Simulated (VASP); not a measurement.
# Br (Im-3m) in VASP: single point with PBE

Aim: the single point of Br with PBE.

Program: VASP 6.6.1. These are calculated values, not measurements. Logs are shortened: lines on timing, memory, paths and dates and some standing lists are left out, and cuts for length are marked.

**1. The cell of the first run**

The structure is cubic, space group Im-3m (No. 229). Conventional cell: a = 3.631 Å, b = 3.631 Å, c = 3.631 Å, α = 90.00°, β = 90.00°, γ = 90.00°. Within 4.1 Å of Br (site symmetry m-3m) lie 14 Br at 3.14 to 3.63 Å.

**2. Single point, PBE**

INCAR reads:

```
  PREC = Accurate
  ENCUT = 500
  EDIFF = 1E-6
  ISMEAR = -1
  SIGMA = 0.08
  LREAL = False
  LASPH = True
  NELM = 120
  ALGO = Normal
  ISIF = 2
  LWAVE = False
  LCHARG = False
  GGA = PE
  NBANDS = 10
  GGA_COMPAT = False
```

KPOINTS reads:

```
regular mesh
0
Gamma
  15 15 15
```

POSCAR reads:

```
Br
1.0
   -1.8152926298      1.8152926298      1.8152926298
    1.8152926298     -1.8152926298      1.8152926298
    1.8152926298      1.8152926298     -1.8152926298
Br
1
Direct
    0.0000000000      0.0000000000      0.0000000000
```

Potentials or basis: VASP PAW PBE potentials, release 64 (Br).

The run is started by

```console
$ cat potpaw_PBE.64/Br/POTCAR > POTCAR
$ mpirun -np 1 vasp_std > vasp.out
```

OUTCAR:

```text
PREC = Accurate
   ENCUT = 500
   EDIFF = 1E-6
   ISMEAR = -1
   LREAL = False
   LASPH = True
   NELM = 120
   ISIF = 2
   GGA = PE

 ion  position               nearest neighbor table
   1  0.000  0.000  0.000-

  LATTYP: Found a body centered cubic cell.
 ALAT       =     3.6305852596

  Lattice vectors:

 A1 = (  -1.8152926298,   1.8152926298,   1.8152926298)
 A2 = (   1.8152926298,  -1.8152926298,   1.8152926298)
 A3 = (   1.8152926298,   1.8152926298,  -1.8152926298)

Analysis of symmetry for initial positions (statically):
=====================================================================
 Subroutine PRICEL returns:
 Original cell was already a primitive cell.

 Routine SETGRP: Setting up the symmetry group for a
 body centered cubic supercell.

 Subroutine GETGRP returns: Found 48 space group operations
 (whereof 48 operations were pure point group operations)
 out of a pool of 48 trial point group operations.

The static configuration has the point symmetry O_h .

Analysis of symmetry for dynamics (positions and initial velocities):
=====================================================================
 Subroutine PRICEL returns:
 Original cell was already a primitive cell.

 Routine SETGRP: Setting up the symmetry group for a
 body centered cubic supercell.

 Subroutine GETGRP returns: Found 48 space group operations
 (whereof 48 operations were pure point group operations)
 out of a pool of 48 trial point group operations.

The dynamic configuration has the point symmetry O_h .

 Subroutine INISYM returns: Found 48 space group operations
 (whereof 48 operations are pure point group operations),
 and found     1 'primitive' translations

----------------------------------------------------------------------------------------

                                     Primitive cell

  volume of cell :      23.9276

  direct lattice vectors                    reciprocal lattice vectors
    -1.815292630  1.815292630  1.815292630     0.000000000  0.275437685  0.275437685
     1.815292630 -1.815292630  1.815292630     0.275437685  0.000000000  0.275437685
     1.815292630  1.815292630 -1.815292630     0.275437685  0.275437685  0.000000000

  length of vectors
     3.144179065  3.144179065  3.144179065     0.389527710  0.389527710  0.389527710

  position of ions in fractional coordinates (direct lattice)
     0.000000000  0.000000000  0.000000000

  ion indices of the primitive-cell ions
   primitive index   ion index
                 1           1

----------------------------------------------------------------------------------------

 KPOINTS: regular mesh

Automatic generation of k-mesh.
 Grid dimensions read from file:
 generate k-points for:   15   15   15

 Generating k-lattice:

  Cartesian coordinates                     Fractional coordinates (reciprocal lattice)
     0.000000000  0.018362512  0.018362512     0.066666667  0.000000000  0.000000000
     0.018362512  0.000000000  0.018362512     0.000000000  0.066666667  0.000000000
     0.018362512  0.018362512  0.000000000     0.000000000  0.000000000  0.066666667

  Length of vectors
     0.025968514  0.025968514  0.025968514

  Shift w.r.t. Gamma in fractional coordinates (k-lattice)
     0.000000000  0.000000000  0.000000000

 Subroutine IBZKPT returns following result:
 ===========================================

 Found    120 irreducible k-points:

 Following reciprocal coordinates:
            Coordinates               Weight
  0.000000  0.000000  0.000000      1.000000
  0.066667  0.000000  0.000000     12.000000
  0.133333  0.000000  0.000000     12.000000
  0.200000  0.000000  0.000000     12.000000
  0.266667  0.000000  0.000000     12.000000
  0.333333  0.000000  0.000000     12.000000
[... 16 lines left out ...]
  0.333333  0.200000  0.000000     48.000000
  0.400000  0.200000  0.000000     24.000000
 [... further k-points ...]
   k-points           NKPTS =    120   k-points in BZ     NKDIM =    120   number of bands    NBANDS=     10
   number of dos      NEDOS =    301   number of ions     NIONS =      1
   total plane-waves  NPLWV =  13824
   dimension x,y,z NGX =    24 NGY =   24 NGZ =   24
   dimension x,y,z NGXF=    48 NGYF=   48 NGZF=   48
   ions per type =               1
   NGX,Y,Z   is equivalent  to a cutoff of  12.69, 12.69, 12.69 a.u.
   NGXF,Y,Z  is equivalent  to a cutoff of  25.38, 25.38, 25.38 a.u.
 SYSTEM =  unknown system
   PREC   = accura    normal or accurate (medium, high low for compatibility)
   ISTART =      0    job   : 0-new  1-cont  2-samecut
   ICHARG =      2    charge: 1-file 2-atom 10-const
   ISPIN  =      1    spin polarized calculation?
   LNONCOLLINEAR =      F non collinear calculations
   LSORBIT =      F    spin-orbit coupling
   LASPH  =      T    aspherical Exc in radial PAW
   ENCUT  =  500.0 eV  36.75 Ry    6.06 a.u.   5.73  5.73  5.73*2*pi/ulx,y,z
   NELM   =    120;   NELMIN=  2; NELMDL= -5     # of ELM steps
   EDIFF  = 0.1E-05   stopping-criterion for ELM
   LREAL  =      F    real-space projection
   EDIFFG = 0.1E-04   stopping-criterion for IOM
   NSW    =      0    number of steps for IOM
   IBRION =     -1    ionic relax: 0-MD 1-quasi-New 2-CG
   NFREE  =      0    steps in history (QN), initial steepest desc. (CG)
   ISIF   =      2    stress and relaxation
   ISYM   =      2    0-nonsym 1-usesym 2-fastsym
   POTIM  = 0.5000    time-step for ionic-motion
   TEBEG  =    0.0;   TEEND  =   0.0 temperature during run
   PSTRESS=    0.0 pullay stress
   NELECT =       7.0000    total number of electrons
   NUPDOWN=      -1.0000    fix difference up-down
   EMIN   =  10.00;   EMAX   =-10.00  energy-range for DOS
   EFERMI =   0.00;   METHOD = LEGACY
   ISMEAR =    -1;   SIGMA  =   0.08  broadening in eV -4-tet -1-fermi 0-gaus
   EFERMI_NEDOS =   21; number of points for ismear=-14 and -15
   IALGO  =     38    algorithm
   IMIX   =      4    mixing-type and parameters
     AMIX     =   0.40;   BMIX     =  1.00
     AMIX_MAG =   1.60;   BMIX_MAG =  1.00
  volume/ion in A,a.u.               =      23.93       161.47
  Fermi-wavevector in a.u.,A,eV,Ry     =   1.086778  2.053713 16.069659  1.181087
  Thomas-Fermi vector in A             =   2.222923
   LORBIT       =      0    0 simple, 1 ext, 2 COOP (PROOUT), +10 PAW based schemes
   GGA     = PE    functional components
   LHFCALC =     F    Hartree Fock is set to
   AEXX    =    0.0000 exact exchange contribution
   IVDW    =     0    specifies the selected vdW correction
   LEPSILON=     F    determine dielectric tensor
   LRPA    =     F    only Hartree local field effects (RPA)
 non-spin polarized calculation
  energy-cutoff  :      500.00
  volume of cell :       23.93
 maximum number of plane-waves:       620
   NGX = 11   NGY = 11   NGZ = 11

 number of electron       7.0000000 magnetization

 Free energy of the ion-electron system (eV)
  ---------------------------------------------------
  ext. energy  EPLUGINS =         0.00000000
  ---------------------------------------------------
  free energy    TOTEN  =        -0.99749581 eV

  energy without entropy =       -0.96382495  energy(sigma->0) =       -0.98066038

 E-fermi :   2.7603     XC(G=0):  -9.7659

 val. band max:        2.7377052316   @ k =   0.4000   0.2000   0.0000
 cond. band min:       2.7632336931   @ k =   0.3333   0.2000   0.0000
 fundamental gap:      0.0255284614
 Fermi energy:         2.7603399564

 k-point     1 :       0.0000    0.0000    0.0000
  band No.  band energies     occupation
      1     -13.2984      2.00000
      2       3.6549      0.00003
      3       3.6549      0.00003
      4       3.6549      0.00003
      5      11.2136      0.00000
      6      15.4720      0.00000
      7      15.4720      0.00000
      8      15.4720      0.00000
      9      18.3066      0.00000
     10      18.3066      0.00000

 k-point     2 :       0.0667    0.0000    0.0000
  band No.  band energies     occupation
      1     -13.2376      2.00000
      2       3.2676      0.00352
      3       3.5536      0.00010
      4       3.6408      0.00003
      5      11.5605      0.00000
      6      15.1914      0.00000
      7      15.3390      0.00000
      8      15.7538      0.00000
      9      17.6961      0.00000
     10      18.1368      0.00000

 k-point     3 :       0.1333    0.0000    0.0000
  band No.  band energies     occupation
      1     -13.0596      2.00000
      2       2.3113      1.99273
      3       3.2835      0.00289
      4       3.6004      0.00006
      5      12.2177      0.00000
      6      14.5566      0.00000
      7      14.9668      0.00000
      8      16.5645      0.00000
      9      17.3902      0.00000
     10      17.8753      0.00000

 k-point     4 :       0.2000    0.0000    0.0000
  band No.  band energies     occupation
      1     -12.7790      2.00000
      2       1.1158      2.00000
      3       2.9220      0.23400
      4       3.5395      0.00012
      5      12.2229      0.00000
      6      13.8516      0.00000
      7      15.2099      0.00000
      8      17.7767      0.00000
      9      17.8228      0.00000
     10      17.8277      0.00000
[... 222 lines left out ...]
 k-point    22 :       0.2667    0.2000    0.0000
  band No.  band energies     occupation
      1     -11.6338      2.00000
      2      -1.4685      2.00000
      3       0.8983      2.00000
      4       2.8377      0.55107
      5      11.9169      0.00000
      6      13.4378      0.00000
      7      16.3857      0.00000
      8      18.1623      0.00000
      9      21.0240      0.00000
     10      22.6830      0.00000

 k-point    23 :       0.3333    0.2000    0.0000
  band No.  band energies     occupation
      1     -11.3974      2.00000
      2      -1.8547      2.00000
      3       0.5008      2.00000
      4       2.7632      0.98192
      5      11.6983      0.00000
      6      13.5840      0.00000
      7      16.7079      0.00000
      8      18.5482      0.00000
      9      21.3069      0.00000
     10      23.5886      0.00000

 k-point    24 :       0.4000    0.2000    0.0000
  band No.  band energies     occupation
      1     -11.3090      2.00000
      2      -1.9956      2.00000
      3       0.3645      2.00000
      4       2.7377      1.14053
      5      11.6182      0.00000
      6      13.6460      0.00000
      7      16.8906      0.00000
      8      18.4221      0.00000
      9      21.8349      0.00000
     10      24.2076      0.00000

 [... further k-points ...]

------------------------ aborting loop because EDIFF is reached ----------------------------------------

  FORCE on cell =-STRESS in cart. coord.  units (eV):
  Direction    XX          YY          ZZ          XY          YZ          ZX
  --------------------------------------------------------------------------------------
  -------------------------------------------------------------------------------------
  Total        0.6437101      0.6437101      0.6437101      0.0000000      0.0000000     -0.0000000
  in kB       43.1023516     43.1023516     43.1023516      0.0000000      0.0000000     -0.0000000
  external PRESSURE =      43.1023516 kB  Pullay stress =       0.0000000 kB

 VOLUME and BASIS-vectors are now :
 -----------------------------------------------------------------------------
  energy-cutoff  :      500.00
  volume of cell :       23.93
      direct lattice vectors                 reciprocal lattice vectors
    -1.815292630  1.815292630  1.815292630     0.000000000  0.275437685  0.275437685
     1.815292630 -1.815292630  1.815292630     0.275437685  0.000000000  0.275437685
     1.815292630  1.815292630 -1.815292630     0.275437685  0.275437685  0.000000000

 POSITION                                       TOTAL-FORCE (eV/Angst)
 -----------------------------------------------------------------------------------
      0.00000      0.00000      0.00000        -0.000000     -0.000000      0.000000
 -----------------------------------------------------------------------------------
    total drift:                                0.000000     -0.000000     -0.000000

  FREE ENERGIE OF THE ION-ELECTRON SYSTEM (eV)
  ---------------------------------------------------
  free  energy   TOTEN  =        -0.9974958147 eV

  energy  without entropy=       -0.9638249508  energy(sigma->0) =       -0.98066038
```

It took 17 s on 1 thread of Intel Xeon (Emerald Rapids), shared host; peak memory 0.15 GiB.

Results:

```
Free energy            : -0.9975 eV
Pressure               : 4.3 GPa
Band gap on the k mesh : zero (an odd number of electrons rules out a gap without spin polarisation)
```

Levels at points of the mesh, in eV from the Fermi level:
```tsv
k point	band 1	band 2	band 3	band 4	band 5	band 6	band 7	band 8	band 9
(0.00, 0.00, 0.00)	-16.06	0.89	0.89	0.89	8.45	12.71	12.71	12.71	15.55
```

Caveat: the cell stands under pressure; an odd number of electrons without spin polarisation forces a metal; a magnetic or distorted state may lie lower.

The gap in the log of VASP goes by the Fermi energy; the results here count the filled bands.